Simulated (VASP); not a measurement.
# GaP in VASP: single point with LDA

Aim: the single point of GaP with LDA.

Everything below comes from runs of VASP 6.6.1. Logs are shortened: lines on timing, memory, paths and dates and some standing lists are left out, and cuts for length are marked.

### Step 1. The cell of the first run

The cell holds a slab with vacuum, 6 atoms: a = 3.812 Å, b = 5.391 Å, c = 19.812 Å, α = 90.00°, β = 90.00°, γ = 90.00°.

### Step 2. Single point, LDA

Input file POSCAR:

```
GaP
1.0
    3.8120652633      0.0000000000      0.0000000000
    0.0000000000      5.3910743960      0.0000000000
    0.0000000000      0.0000000000     19.8121000000
Ga P
3 3
Direct
    0.2500000000      0.1250000000      0.4037945179
    0.7500000000      0.6250000000      0.5000000000
    0.2500000000      0.1250000000      0.5962054821
    0.7500000000      0.8750000000      0.4037945179
    0.2500000000      0.3750000000      0.5000000000
    0.7500000000      0.8750000000      0.5962054821
```

Input file INCAR.step1:

```
  PREC = Accurate
  ENCUT = 400
  EDIFF = 1E-6
  ISMEAR = -1
  SIGMA = 0.02
  LREAL = F
  LASPH = T
  NELM = 120
  ALGO = Normal
  ISIF = 2
  LWAVE = F
  LCHARG = T
  LDIPOL = T
  IDIPOL = 3
  DIPOL = 0.5 0.5 0.500
  GGA = CA
  NBANDS = 36
  GGA_COMPAT = F
  NEDOS = 2001
  LORBIT = 11
  NELMDL = -8
```

Input file KPOINTS.step1:

```
Automatic mesh
0
Gamma
  8 6 1
```

Input file INCAR.step2:

```
  PREC = Accurate
  ENCUT = 400
  EDIFF = 1E-6
  ISMEAR = -5
  SIGMA = 0.02
  LREAL = F
  LASPH = T
  NELM = 120
  ALGO = Normal
  ISIF = 2
  LWAVE = F
  LCHARG = F
  LDIPOL = T
  IDIPOL = 3
  DIPOL = 0.5 0.5 0.500
  GGA = CA
  LORBIT = 11
  NEDOS = 1001
  ICHARG = 11
  GGA_COMPAT = F
  NELMDL = -8
```

Input file KPOINTS.step2:

```
Automatic mesh
0
Gamma
  12 9 1
```

Potentials or basis: VASP PAW LDA potentials, release 64 (Ga_d, P).

Launch:

```
> cat potpaw_LDA.64/Ga_d/POTCAR potpaw_LDA.64/P/POTCAR > POTCAR
> cp INCAR.step1 INCAR
> cp KPOINTS.step1 KPOINTS
> mpirun -np 1 vasp_std > vasp.out
> cp INCAR.step2 INCAR
> cp KPOINTS.step2 KPOINTS
> mpirun -np 1 vasp_std > vasp.out
```

OUTCAR:

```text
PREC = Accurate
   ENCUT = 400
   EDIFF = 1E-6
   ISMEAR = -5
   LREAL = F
   LASPH = T
   NELM = 120
   ISIF = 2
   GGA = CA
   LORBIT = 11
   ICHARG = 11
   NELMDL = -8

 ion  position               nearest neighbor table
   1  0.250  0.125  0.404-   4 2.33   4 2.33   5 2.33
   2  0.750  0.625  0.500-   5 2.33   5 2.33   6 2.33   4 2.33
   3  0.250  0.125  0.596-   6 2.33   6 2.33   5 2.33
   4  0.750  0.875  0.404-   1 2.33   1 2.33   2 2.33
   5  0.250  0.375  0.500-   2 2.33   2 2.33   3 2.33   1 2.33
   6  0.750  0.875  0.596-   3 2.33   3 2.33   2 2.33

  LATTYP: Found a simple orthorhombic cell.
 ALAT       =     3.8120652633
 B/A-ratio  =     1.4142135624
 C/A-ratio  =     5.1972090275

  Lattice vectors:

 A1 = (   3.8120652633,   0.0000000000,   0.0000000000)
 A2 = (   0.0000000000,   5.3910743960,   0.0000000000)
 A3 = (   0.0000000000,   0.0000000000,  19.8121000000)

Analysis of symmetry for initial positions (statically):
=====================================================================
 Subroutine PRICEL returns:
 Original cell was already a primitive cell.

 Routine SETGRP: Setting up the symmetry group for a
 simple orthorhombic supercell.

 Subroutine GETGRP returns: Found  4 space group operations
 (whereof  2 operations were pure point group operations)
 out of a pool of  8 trial point group operations.

The static configuration has the point symmetry C_1h.
 The point group associated with its full space group is C_2v.

Analysis of symmetry for dynamics (positions and initial velocities):
=====================================================================
 Subroutine PRICEL returns:
 Original cell was already a primitive cell.

 Routine SETGRP: Setting up the symmetry group for a
 simple orthorhombic supercell.

 Subroutine GETGRP returns: Found  4 space group operations
 (whereof  2 operations were pure point group operations)
 out of a pool of  8 trial point group operations.

The dynamic configuration has the point symmetry C_1h.
 The point group associated with its full space group is C_2v.

 Subroutine INISYM returns: Found  4 space group operations
 (whereof  2 operations are pure point group operations),
 and found     1 'primitive' translations

----------------------------------------------------------------------------------------

                                     Primitive cell

  volume of cell :     407.1610

  direct lattice vectors                    reciprocal lattice vectors
     3.812065263  0.000000000  0.000000000     0.262324995  0.000000000  0.000000000
     0.000000000  5.391074396  0.000000000     0.000000000  0.185491783  0.000000000
     0.000000000  0.000000000 19.812100000     0.000000000  0.000000000  0.050474205

  length of vectors
     3.812065263  5.391074396 19.812100000     0.262324995  0.185491783  0.050474205

  position of ions in fractional coordinates (direct lattice)
     0.250000000  0.125000000  0.403794518
     0.750000000  0.625000000  0.500000000
     0.250000000  0.125000000  0.596205482
     0.750000000  0.875000000  0.403794518
     0.250000000  0.375000000  0.500000000
     0.750000000  0.875000000  0.596205482

  ion indices of the primitive-cell ions
   primitive index   ion index
                 1           1
                 2           2
                 3           3
                 4           4
                 5           5
                 6           6

----------------------------------------------------------------------------------------

 KPOINTS: Automatic mesh

Automatic generation of k-mesh.
 Grid dimensions read from file:
 generate k-points for:   12    9    1

 Generating k-lattice:

  Cartesian coordinates                     Fractional coordinates (reciprocal lattice)
     0.021860416  0.000000000  0.000000000     0.083333333  0.000000000  0.000000000
     0.000000000  0.020610198  0.000000000     0.000000000  0.111111111  0.000000000
     0.000000000  0.000000000  0.050474205     0.000000000  0.000000000  1.000000000

  Length of vectors
     0.021860416  0.020610198  0.050474205

  Shift w.r.t. Gamma in fractional coordinates (k-lattice)
     0.000000000  0.000000000  0.000000000

 TETIRR: Found    306 inequivalent tetrahedra from      648

 Subroutine IBZKPT returns following result:
 ===========================================

 Found     35 irreducible k-points:

 Following reciprocal coordinates:
            Coordinates               Weight
  0.000000  0.000000  0.000000      1.000000
  0.083333  0.000000  0.000000      2.000000
  0.166667  0.000000  0.000000      2.000000
  0.250000  0.000000  0.000000      2.000000
  0.333333  0.000000  0.000000      2.000000
  0.416667  0.000000  0.000000      2.000000
[... 16 lines left out ...]
  0.083333  0.333333  0.000000      4.000000
  0.166667  0.333333  0.000000      4.000000
 [... further k-points ...]
   k-points           NKPTS =     35   k-points in BZ     NKDIM =     35   number of bands    NBANDS=     32
   number of dos      NEDOS =   1001   number of ions     NIONS =      6
   total plane-waves  NPLWV = 141120
   dimension x,y,z NGX =    28 NGY =   36 NGZ =  140
   dimension x,y,z NGXF=    56 NGYF=   72 NGZF=  280
   ions per type =               3   3
   NGX,Y,Z   is equivalent  to a cutoff of  12.21, 11.10, 11.75 a.u.
   NGXF,Y,Z  is equivalent  to a cutoff of  24.42, 22.20, 23.50 a.u.
 SYSTEM =  unknown system
   PREC   = accura    normal or accurate (medium, high low for compatibility)
   ISTART =      0    job   : 0-new  1-cont  2-samecut
   ICHARG =     11    charge: 1-file 2-atom 10-const
   ISPIN  =      1    spin polarized calculation?
   LNONCOLLINEAR =      F non collinear calculations
   LSORBIT =      F    spin-orbit coupling
   LASPH  =      T    aspherical Exc in radial PAW
   ENCUT  =  400.0 eV  29.40 Ry    5.42 a.u.   6.22  8.79 32.31*2*pi/ulx,y,z
   NELM   =    120;   NELMIN=  2; NELMDL= -8     # of ELM steps
   EDIFF  = 0.1E-05   stopping-criterion for ELM
   LREAL  =      F    real-space projection
   EDIFFG = 0.1E-04   stopping-criterion for IOM
   NSW    =      0    number of steps for IOM
   IBRION =     -1    ionic relax: 0-MD 1-quasi-New 2-CG
   NFREE  =      0    steps in history (QN), initial steepest desc. (CG)
   ISIF   =      2    stress and relaxation
   ISYM   =      2    0-nonsym 1-usesym 2-fastsym
   POTIM  = 0.5000    time-step for ionic-motion
   TEBEG  =    0.0;   TEEND  =   0.0 temperature during run
   PSTRESS=    0.0 pullay stress
   NELECT =      54.0000    total number of electrons
   NUPDOWN=      -1.0000    fix difference up-down
   EMIN   =  10.00;   EMAX   =-10.00  energy-range for DOS
   EFERMI =   0.00;   METHOD = LEGACY
   ISMEAR =    -5;   SIGMA  =   0.02  broadening in eV -4-tet -1-fermi 0-gaus
   EFERMI_NEDOS =   21; number of points for ismear=-14 and -15
   IALGO  =     38    algorithm
   IMIX   =      4    mixing-type and parameters
     AMIX     =   0.40;   BMIX     =  1.00
     AMIX_MAG =   1.60;   BMIX_MAG =  1.00
  volume/ion in A,a.u.               =      67.86       457.94
  Fermi-wavevector in a.u.,A,eV,Ry     =   0.834867  1.577670  9.483303  0.697003
  Thomas-Fermi vector in A             =   1.948330
   LORBIT       =     11    0 simple, 1 ext, 2 COOP (PROOUT), +10 PAW based schemes
   GGA     = CA    functional components
   LHFCALC =     F    Hartree Fock is set to
   AEXX    =    0.0000 exact exchange contribution
   IVDW    =     0    specifies the selected vdW correction
   LEPSILON=     F    determine dielectric tensor
   LRPA    =     F    only Hartree local field effects (RPA)
 non-spin polarized calculation
 Fermi weights with tetrahedron method with Bloechl corrections
  energy-cutoff  :      400.00
  volume of cell :      407.16
 maximum number of plane-waves:      7436
 NGX is ok and might be reduce to    28

 number of electron      53.9999986 magnetization

 dipolmoment           0.000000      0.000000      0.000000 electrons x Angstroem

 Free energy of the ion-electron system (eV)
  ---------------------------------------------------
  ext. energy  EPLUGINS =         0.00000000
  ---------------------------------------------------
  free energy    TOTEN  =       -27.37815181 eV

  energy without entropy =      -27.37815181  energy(sigma->0) =      -27.37815181

 E-fermi :  -2.2049     XC(G=0):  -3.8325

 val. band max:       -2.2092651516   @ k =   0.5000   0.2222   0.0000
 cond. band min:      -2.1879010010   @ k =   0.5000   0.0000   0.0000
 fundamental gap:      0.0213641505
 Fermi energy:        -2.2049188655

 k-point     1 :       0.0000    0.0000    0.0000
  band No.  band energies     occupation
      1     -17.2866      2.00000
      2     -17.2200      2.00000
      3     -17.2173      2.00000
      4     -17.2079      2.00000
      5     -17.1646      2.00000
      6     -17.1593      2.00000
[... 24 lines left out ...]
     31       0.9983      0.00000
     32       1.0956      0.00000

 k-point     2 :       0.0833    0.0000    0.0000
  band No.  band energies     occupation
      1     -17.2863      2.00000
      2     -17.2196      2.00000
      3     -17.2177      2.00000
      4     -17.2069      2.00000
      5     -17.1679      2.00000
      6     -17.1631      2.00000
[... 24 lines left out ...]
     31       1.1980      0.00000
     32       1.5472      0.00000

 k-point     3 :       0.1667    0.0000    0.0000
  band No.  band energies     occupation
      1     -17.2862      2.00000
      2     -17.2198      2.00000
      3     -17.2187      2.00000
      4     -17.2046      2.00000
      5     -17.1752      2.00000
      6     -17.1700      2.00000
[... 24 lines left out ...]
     31       1.5131      0.00000
     32       1.7660      0.00000

 k-point     4 :       0.2500    0.0000    0.0000
  band No.  band energies     occupation
      1     -17.2870      2.00000
      2     -17.2249      2.00000
      3     -17.2182      2.00000
      4     -17.2021      2.00000
      5     -17.1836      2.00000
      6     -17.1745      2.00000
[... 24 lines left out ...]
     31       1.0442      0.00000
     32       1.7344      0.00000

 k-point     5 :       0.3333    0.0000    0.0000
  band No.  band energies     occupation
      1     -17.2889      2.00000
      2     -17.2316      2.00000
      3     -17.2189      2.00000
      4     -17.2004      2.00000
      5     -17.1901      2.00000
      6     -17.1757      2.00000
[... 584 lines left out ...]
     31       0.9426      0.00000
     32       0.9574      0.00000

 k-point    22 :       0.0000    0.3333    0.0000
  band No.  band energies     occupation
      1     -17.2821      2.00000
      2     -17.2249      2.00000
      3     -17.2204      2.00000
      4     -17.2030      2.00000
      5     -17.1625      2.00000
      6     -17.1607      2.00000
[... 24 lines left out ...]
     31       0.7973      0.00000
     32       0.8097      0.00000

 k-point    23 :       0.0833    0.3333    0.0000
  band No.  band energies     occupation
      1     -17.2819      2.00000
      2     -17.2238      2.00000
      3     -17.2200      2.00000
      4     -17.2029      2.00000
      5     -17.1665      2.00000
      6     -17.1634      2.00000
[... 24 lines left out ...]
     31       1.0932      0.00000
     32       1.1820      0.00000

 k-point    24 :       0.1667    0.3333    0.0000
  band No.  band energies     occupation
      1     -17.2816      2.00000
      2     -17.2213      2.00000
      3     -17.2199      2.00000
      4     -17.2026      2.00000
      5     -17.1750      2.00000
      6     -17.1688      2.00000
[... 24 lines left out ...]
     31       1.5845      0.00000
     32       1.8983      0.00000

 [... further k-points ...]

------------------------ aborting loop because EDIFF is reached ----------------------------------------

 vacuum level on the upper side and lower side of the slab       (xc-potential included)        -0.089        -0.089

  FORCE on cell =-STRESS in cart. coord.  units (eV):
  Direction    XX          YY          ZZ          XY          YZ          ZX
  --------------------------------------------------------------------------------------
  -------------------------------------------------------------------------------------
  Total       -3.3855102     -4.3217066      0.9320686      0.0000000      0.0000000      0.0000000
  in kB      -13.3219727    -17.0059030      3.6676872      0.0000000      0.0000000      0.0000000
  external PRESSURE =      -8.8867295 kB  Pullay stress =       0.0000000 kB

 VOLUME and BASIS-vectors are now :
 -----------------------------------------------------------------------------
  energy-cutoff  :      400.00
  volume of cell :      407.16
      direct lattice vectors                 reciprocal lattice vectors
     3.812065263  0.000000000  0.000000000     0.262324995  0.000000000  0.000000000
     0.000000000  5.391074396  0.000000000     0.000000000  0.185491783  0.000000000
     0.000000000  0.000000000 19.812100000     0.000000000  0.000000000  0.050474205

 POSITION                                       TOTAL-FORCE (eV/Angst)
 -----------------------------------------------------------------------------------
      0.95302      0.67388      8.00002         0.000000     -1.418028      0.985417
      2.85905      3.36942      9.90605        -0.000000      0.689328      0.000000
      0.95302      0.67388     11.81208        -0.000000     -1.418028     -0.985417
      2.85905      4.71719      8.00002        -0.000000      0.618396     -1.404311
      0.95302      2.02165      9.90605        -0.000000      0.909936      0.000000
      2.85905      4.71719     11.81208        -0.000000      0.618396      1.404311
 -----------------------------------------------------------------------------------
    total drift:                                0.000000     -0.013738     -0.000000

  FREE ENERGIE OF THE ION-ELECTRON SYSTEM (eV)
  ---------------------------------------------------
  free  energy   TOTEN  =       -27.3781518142 eV

  energy  without entropy=      -27.3781518142  energy(sigma->0) =      -27.37815181

 vacuum level on the upper side and lower side of the slab         2.810         2.810

 total charge

# of ion       s       p       d       tot
------------------------------------------
    1        0.941   0.708   9.991  11.640
    2        0.897   0.861  10.014  11.772
    3        0.941   0.708   9.991  11.640
    4        1.058   1.455   0.000   2.512
    5        1.049   1.484   0.000   2.533
    6        1.058   1.455   0.000   2.512
--------------------------------------------------
tot          5.943   6.670  29.996  42.609
```

It took 16 min on 1 thread of Intel Xeon 8259CL, shared host; peak memory 0.41 GiB.

Results:

```
Valence electrons inside the program's atomic spheres : Ga 11.64, 11.77 (each value once); P 2.51, 2.53 (each value once)
```

Levels at points of the mesh, in eV from the valence-band top:
```
           k point  band 24  band 25  band 26  band 27  band 28  band 29  band 30  band 31
(0.00, 0.00, 0.00)    -1.05    -0.96    -0.76    -0.22     0.33     2.04     2.08     3.21
(0.50, 0.00, 0.00)    -2.48    -2.30    -1.11    -0.02     0.02     1.17     2.35     3.10
```
